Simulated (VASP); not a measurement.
A run of VASP 6.6.1 is set up as follows.

INCAR

```
SYSTEM = MgO2
PREC = Accurate
ENCUT = 600
EDIFF = 1E-6
ISMEAR = 0
SIGMA = 0.1
LREAL = .FALSE.
LASPH = .TRUE.
NELM = 120
ALGO = Normal
ISIF = 2
LWAVE = .FALSE.
LCHARG = .TRUE.
GGA = CA
LELF = .TRUE.
LVHAR = .TRUE.
NBANDS = 14
GGA_COMPAT = .FALSE.
```

The input KPOINTS:

```
regular mesh
0
G
  6 6 6
  0 0 0
```

Contents of POSCAR:

```
MgO2
1.0
    1.6047610160      0.9265092046      3.4939788749
   -1.6047610160      0.9265092046      3.4939788749
    0.0000000000     -1.8530184092      3.4939788749
Mg O
1 2
Direct
    0.0000000000      0.0000000000      0.0000000000
    0.4287860000      0.4287860000      0.4287860000
    0.5712140000      0.5712140000      0.5712140000
```

Potentials or basis: VASP PAW LDA potentials, release 64 (Mg, O).

Launch:

```bash
$ cat potpaw_LDA.64/Mg/POTCAR potpaw_LDA.64/O/POTCAR > POTCAR
$ mpirun -np 1 vasp_std > vasp.out
```

Question: What does it give for the pressure?

Answer: -11.0 GPa.

Question: What does it give for the band gap on the k mesh?

Answer: 2.16 eV.

Stress tensor (GPa, compression positive):
```
-10.23   0.00   0.00
  0.00 -10.23   0.00
  0.00   0.00 -12.64
```

Caveat: the cell stands under tension. A k mesh can miss the band edges.

Cost: the LDA single point behind this (3 atoms in its input) needed 19 s (wall time) on one MPI rank of Intel Xeon 8481C. The host was shared with other jobs, which can slow a run.
